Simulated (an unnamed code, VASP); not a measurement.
**Two plane-wave programs on MgO2**

POSCAR

```
MgO2
1.0
    1.5806896008      0.9126115665      3.3891595087
   -1.5806896008      0.9126115665      3.3891595087
    0.0000000000     -1.8252231330      3.3891595087
Mg O
1 2
Direct
    0.0000000000      0.0000000000      0.0000000000
    0.4287860000      0.4287860000      0.4287860000
    0.5712140000      0.5712140000      0.5712140000
```

Contents of INCAR.step1:

```
SYSTEM = MgO2
ALGO = Normal
EDIFF = 1E-5
ENCUT = 920
GGA = PE
GGA_COMPAT = .FALSE.
ISMEAR = 0
LASPH = .TRUE.
LCHARG = .FALSE.
LREAL = .FALSE.
LWAVE = .TRUE.
NBANDS = 18
NELM = 120
PREC = Accurate
SIGMA = 0.05
```

The input INCAR.step2:

```
SYSTEM = MgO2
ALGO = Normal
EDIFF = 1E-6
ENCUT = 920
GGA_COMPAT = .FALSE.
ISIF = 2
ISMEAR = 0
ISTART = 1
LASPH = .TRUE.
LCHARG = .TRUE.
LELF = .TRUE.
LMIXTAU = .TRUE.
LREAL = .FALSE.
LVHAR = .TRUE.
LWAVE = .FALSE.
METAGGA = R2SCAN
NBANDS = 18
NELM = 120
PREC = Accurate
SIGMA = 0.05
```

KPOINTS

```
k-points
0
G
  12 12 12
  0 0 0
```

Input for the unnamed code:

```yaml
crystal:
  lattice:
    - [1.5806896008, 0.9126115665, 3.3891595087]
    - [-1.5806896008, 0.9126115665, 3.3891595087]
    - [0.0, -1.825223133, 3.3891595087]
  atoms:
    - { symbol: Mg, position: [0.0, 0.0, 0.0] }
    - { symbol: O, position: [0.428786, 0.428786, 0.428786] }
    - { symbol: O, position: [0.571214, 0.571214, 0.571214] }
basis:
  ecutwfc: 500
kpoints:
  mp_grid: { grid: [12, 12, 12] }
hamiltonian:
  xc: r2scan
scf:
  occupations: { method: gaussian, width: 0.05 }
output:
  forces: true
  stress: true
  eigenvalues: true
```

Change from the starting cell: strain -0.015 along x and y, -0.030 along z, atoms carried along.

Alike in both runs: task single point; functional r2SCAN; k mesh 12 × 12 × 12; occupations gaussian, width 0.05 eV; no spin polarisation.

|  | VASP | unnamed code |
| --- | --- | --- |
| version | VASP 6.6.1 | unnamed code |
| potentials or method | VASP PAW PBE potentials, release 64 (Mg_sv, O) | scalar-relativistic, plane waves, PAW |
| plane-wave cutoff (eV) | 920 | 500 |
| valence electrons in the cell | 22 | 22 |

|  | VASP | unnamed code | unnamed code less VASP |
| --- | --- | --- | --- |
| gap on the k mesh at the Fermi level (eV) | 3.57 | 3.59 | +0.025 |
| least direct gap on the mesh (eV) | 3.57 | 3.59 | +0.025 |
| pressure (GPa) | 5.1 | 4.1 | -0.97 |
| traceless stress, the component that is largest in VASP (GPa) | 8.61 | 7.31 | -1.304 |
| rms of the force components (eV/Å) | 0.344 | 0.234 | -0.1097 |

VASP's potentials were made for PBE, not for r2SCAN. Atom by atom the forces differ by 0.110 eV/Å (rms over components). With one functional, cell and mesh, what is left measures potentials, basis and numerics.

How long it took:

- unnamed code: 5.6 s of wall time on 1 thread of an Intel Xeon 6975P-C (Granite Rapids), started by `dft run input.yaml --threads 1 --pin off --max-ram 2560MiB --backend cpu --events-out ev --progress --plain --runs-dir out`.

Each run was timed once on a host shared with other jobs, which can slow it. A time includes anything else that the run computed. The unnamed code was a development build.
